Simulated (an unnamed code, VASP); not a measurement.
**One calculation of BaTe, two programs**

The input POSCAR:

```
BaTe
1.0
    0.0000000000      3.3403886307      3.3403886307
    3.3403886307      0.0000000000      3.3403886307
    3.3403886307      3.3403886307      0.0000000000
Ba Te
1 1
Direct
    0.0000000000      0.0000000000      0.0000000000
    0.5000000000      0.5000000000      0.5000000000
```

File INCAR.step1:

```
SYSTEM = BaTe
PREC     = Accurate       ! precision mode
ENCUT    = 520            ! plane-wave cutoff, eV
EDIFF    = 1E-5           ! SCF threshold, eV
ISMEAR   = -1             ! smearing method
SIGMA    = 0.05           ! smearing width, eV
LREAL    = .False.        ! projectors in reciprocal space
LASPH    = .True.         ! aspherical terms in the spheres
NELM     = 80             ! most SCF steps
ALGO     = Normal         ! electronic algorithm
ISIF     = 2              ! what is computed and relaxed
LWAVE    = .True.         ! write WAVECAR
LCHARG   = .False.        ! write CHGCAR
NBANDS   = 15             ! bands
GGA      = PE             ! functional
```

The input INCAR.step2:

```
SYSTEM = BaTe
PREC     = Accurate       ! precision mode
ENCUT    = 520            ! plane-wave cutoff, eV
EDIFF    = 1E-6           ! SCF threshold, eV
ISMEAR   = -1             ! smearing method
SIGMA    = 0.05           ! smearing width, eV
LREAL    = .False.        ! projectors in reciprocal space
LASPH    = .True.         ! aspherical terms in the spheres
NELM     = 80             ! most SCF steps
ALGO     = Normal         ! electronic algorithm
ISIF     = 2              ! what is computed and relaxed
LWAVE    = .False.        ! write WAVECAR
LCHARG   = .False.        ! write CHGCAR
GGA      = PE             ! functional
LHFCALC  = .True.         ! exact exchange
HFSCREEN = 0.2079         ! screening, 1/A
PRECFOCK = Normal       
NBANDS   = 15             ! bands
ISTART   = 1
```

KPOINTS

```
regular mesh
0
Gamma
  4 4 4
  0 0 0
```

Contents of input:

```
crystal:
  lattice:
    - [0.0, 3.3403886307, 3.3403886307]
    - [3.3403886307, 0.0, 3.3403886307]
    - [3.3403886307, 3.3403886307, 0.0]
  atoms:
    - { symbol: Ba, position: [0.0, 0.0, 0.0] }
    - { symbol: Te, position: [0.5, 0.5, 0.5] }
hamiltonian:
  xc: hse06
  pseudopotentials: { kind: paw }
kpoints:
  mp_grid: { grid: [4, 4, 4] }
scf:
  occupations: { method: fermi_dirac, width: 0.05 }
output:
  forces: true
  stress: true
  eigenvalues: true
```

Alike in both runs: task single point; functional HSE06; k mesh 4 × 4 × 4; occupations fermi-dirac, width 0.05 eV; no spin polarisation.

```csv
,VASP,unnamed code
version,VASP 6.6.1,unnamed code
potentials or method,"VASP PAW PBE potentials, release 64 (Ba_sv, Te)",unnamed-code PAW
plane-wave cutoff (eV),520,420
valence electrons in the cell,16,26
```

```tsv
	VASP	unnamed code	unnamed code less VASP
gap on the k mesh at the Fermi level (eV)	1.85	1.93	+0.084
least direct gap on the mesh (eV)	2.26	2.31	+0.045
pressure (GPa)	7.3	6.9	-0.40
```

With one functional, cell and mesh, what is left measures potentials, basis and numerics. VASP's potentials hold 16 valence electrons a cell and the unnamed code's 26, so a difference there can come from the potentials and not from the codes.

Spin-orbit coupling is off throughout.

Run times:

|  | VASP | unnamed code |
| --- | --- | --- |
| wall time | not given | 18 s |
| run on | 1 core | 2 threads |
| processor | Intel Xeon Platinum 8375C (Ice Lake) | AMD EPYC 7R13 (Zen 3) |
| GPUs | none | 1 NVIDIA H100 GPU |
| launch command | `mpirun -np 1 vasp_std > vasp.out` | not recorded |

Each time is that of a single run on a host shared with other jobs, which can slow it. A time includes anything else that the run computed. The unnamed code was a development build. These times show the scale of the cost.
